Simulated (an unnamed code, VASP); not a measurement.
One calculation of SrTiO3, two programs

```
CELL_PARAMETERS angstrom
-3.93640 0.00000 -3.93640
0.00000 -3.93640 -3.93640
-3.93640 -3.93640 0.00000
ATOMIC_POSITIONS crystal
Sr 0.00000 0.00000 0.00000
Sr 0.50000 0.50000 0.50000
Ti 0.25000 0.25000 0.29042
Ti 0.75000 0.75000 0.70958
O 0.00000 0.50000 0.00000
O 0.50000 0.00000 0.50000
O 0.00000 0.50000 0.50000
O 0.50000 0.00000 0.00000
O 0.00000 0.00000 0.50000
O 0.50000 0.50000 0.00000
```

Change from the starting cell: mode 19 (414.3 1/cm) frozen in, largest displacement +0.225 Å.

Alike in both runs: task single point; functional PBE; k mesh 6 × 6 × 6; occupations gaussian, width 0.05 eV; no spin polarisation.

|  | VASP | unnamed code |
| --- | --- | --- |
| version | VASP 6.6.1 | unnamed code |
| potentials or method | VASP PAW PBE potentials, release 64 (Sr_sv, Ti_sv, O) | scalar-relativistic, plane waves, PAW |
| plane-wave cutoff (eV) | 520 | 420 |
| valence electrons in the cell | 80 | 80 |

VASP gave:

- gap on the k mesh at the Fermi level (eV): 0.68
- least direct gap on the mesh (eV): 0.68
- pressure (GPa): 4.5
- traceless stress, the component that is largest in VASP (GPa): -5.43
- rms of the force components (eV/Å): 1.818

Task: Estimate the unnamed code's values.

Result: gap on the k mesh at the Fermi level (eV): 0.71; least direct gap on the mesh (eV): 0.71; pressure (GPa): 3.9; traceless stress, the component that is largest in VASP (GPa): -5.36; rms of the force components (eV/Å): 1.798.

Atom by atom the forces differ by 0.020 eV/Å (rms over components). With one functional, cell and mesh, what is left measures potentials, basis and numerics.

Time and hardware:

|  | VASP | unnamed code |
| --- | --- | --- |
| wall time | not given | 4.5 s |
| run on | 1 core | 2 threads |
| processor | Intel Xeon 6975P-C (Granite Rapids) | Intel Xeon 6975P-C (Granite Rapids) |
| launch command | `mpirun -np 1 vasp_std > vasp.out` | `dft run input.yaml --threads 2 --pin off --max-ram 5120MiB --backend cpu --events-out ev --progress --plain --runs-dir out` |

Each run was timed once on a host shared with other jobs, which can slow it. A run may also have computed things that aren't shown. The unnamed code was a development build. These times show the scale of the cost.
